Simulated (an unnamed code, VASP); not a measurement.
# Ta: VASP beside the unnamed code

File INCAR:

```
SYSTEM = Ta
PREC = Accurate
ENCUT = 520
EDIFF = 1E-6
ISMEAR = 0
SIGMA = 0.15
LREAL = .FALSE.
LASPH = .TRUE.
NELM = 80
ALGO = Fast
ISIF = 2
LWAVE = .FALSE.
LCHARG = .FALSE.
GGA = PS
NBANDS = 12
```

The input KPOINTS:

```
regular mesh
0
G
  20 20 20
  0 0 0
```

The input POSCAR:

```
Ta
1.0
   -1.5199998761      1.6402286350      1.5582172032
    1.5199998761     -1.6402286350      1.5582172032
    1.5199998761      1.6402286350     -1.5582172032
Ta
1
Direct
    0.0000000000      0.0000000000      0.0000000000
```

Input for the unnamed code:

```yaml
crystal:
  lattice:
    - [-1.5199998761, 1.640228635, 1.5582172032]
    - [1.5199998761, -1.640228635, 1.5582172032]
    - [1.5199998761, 1.640228635, -1.5582172032]
  atoms:
    - { symbol: Ta, position: [0.0, 0.0, 0.0] }
basis:
  ecutwfc: 420
kpoints:
  mp_grid: { grid: [20, 20, 20] }
hamiltonian:
  xc: pbesol
  pseudopotentials: { kind: paw, paw: { folder: soft_1 } }
scf:
  occupations: { method: gaussian, width: 0.15 }
output:
  forces: true
  stress: true
  eigenvalues: true
```

Change from the starting cell: normal strain along x -0.0733, normal strain along z -0.0500.

Alike in both runs: task single point; functional PBEsol; k mesh 20 × 20 × 20; occupations gaussian, width 0.15 eV; no spin polarisation.

```csv
,VASP,unnamed code
version,VASP 6.6.1,unnamed code
potentials or method,"VASP PAW PBE potentials, release 64 (Ta_pv)","scalar-relativistic, plane waves, PAW"
plane-wave cutoff (eV),520,420
valence electrons in the cell,11,13
```

VASP gave:

| Quantity | Value |
| --- | --- |
| gap on the k mesh at the Fermi level (eV) | none |
| pressure (GPa) | 34.9 |
| traceless stress, the component that is largest in VASP (GPa) | -6.88 |

**Question.** Which values does the unnamed code return?

**Answer.** gap on the k mesh at the Fermi level (eV): none; pressure (GPa): 34.2; traceless stress, the component that is largest in VASP (GPa): -6.86.

VASP's potentials were made for PBE, not for PBEsol, and the unnamed code warns of the same on its side. A gap of «none» marks a metal or a gap that the smearing closes. Both programs put the cell under a high pressure, so it lies far from rest at this level. The functional is the same, so the differences come from potentials, cutoffs and numerics. VASP's potentials hold 11 valence electrons a cell and the unnamed code's 13, so a difference there can come from the potentials and not from the codes.

Neither program's run includes spin-orbit coupling.

Time and hardware:

- unnamed code: 9.5 s of wall time on 1 thread of an Arm Neoverse V2, started by `dft run input.yaml --threads 1 --pin off --max-ram 2048MiB --backend cpu --events-out ev --progress --plain --runs-dir out`.

Each time is that of a single run on a host shared with other jobs, which can slow it. A run may also have computed things that aren't shown. The unnamed code was a development build.
